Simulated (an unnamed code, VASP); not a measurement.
# Al9H: VASP beside the unnamed code

```
CELL_PARAMETERS angstrom
2.85432 0.00000 0.00000
-1.42716 9.70333 0.00000
0.00000 0.00000 21.79027
ATOMIC_POSITIONS crystal
Al 0.53245 0.06490 0.18357
Al 0.67097 0.34194 0.22928
Al 0.29867 0.59735 0.23842
Al 0.92638 0.85275 0.24756
Al 0.06397 0.12774 0.29371
Al 0.19959 0.40427 0.34526
Al 0.82885 0.65971 0.35245
Al 0.45264 0.91113 0.36076
Al 0.59252 0.18146 0.40340
H 0.09252 0.68146 0.52135
```

Alike in both runs: task single point; functional PBE; k mesh 9 × 3 × 1; occupations gaussian, width 0.1 eV; no spin polarisation.

```csv
,VASP,unnamed code
version,VASP 6.6.1,unnamed code
potentials or method,"VASP PAW PBE potentials, release 64 (Al, H)","scalar-relativistic, plane waves, PAW"
plane-wave cutoff (eV),520,420
valence electrons in the cell,28,28
```

```tsv
	VASP	unnamed code	unnamed code less VASP
gap on the k mesh at the Fermi level (eV)	none	none	-
rms of the force components (eV/Å)	0.093	0.093	+0.0003
work function, face that differs most (eV)	4.20	4.20	-0.001
```

Atom by atom the forces differ by 0.001 eV/Å (rms over components). A gap of «none» marks a metal or a gap that the smearing closes. The functional is the same, so the differences come from potentials, cutoffs and numerics.

Time and hardware:

|  | VASP | unnamed code |
| --- | --- | --- |
| wall time | not given | 17 s |
| run on | 1 core | 1 thread |
| processor | Intel Xeon 6975P-C (Granite Rapids) | Intel Xeon 6975P-C (Granite Rapids) |
| launch command | `mpirun -np 1 vasp_std > vasp.out` | `dft run input.yaml --threads 1 --pin off --max-ram 3072MiB --backend cpu --events-out ev --progress --plain --runs-dir out` |

Each run was timed once on a host shared with other jobs, which can slow it. A time includes anything else that the run computed. The unnamed code was a development build. These times show the scale of the cost.
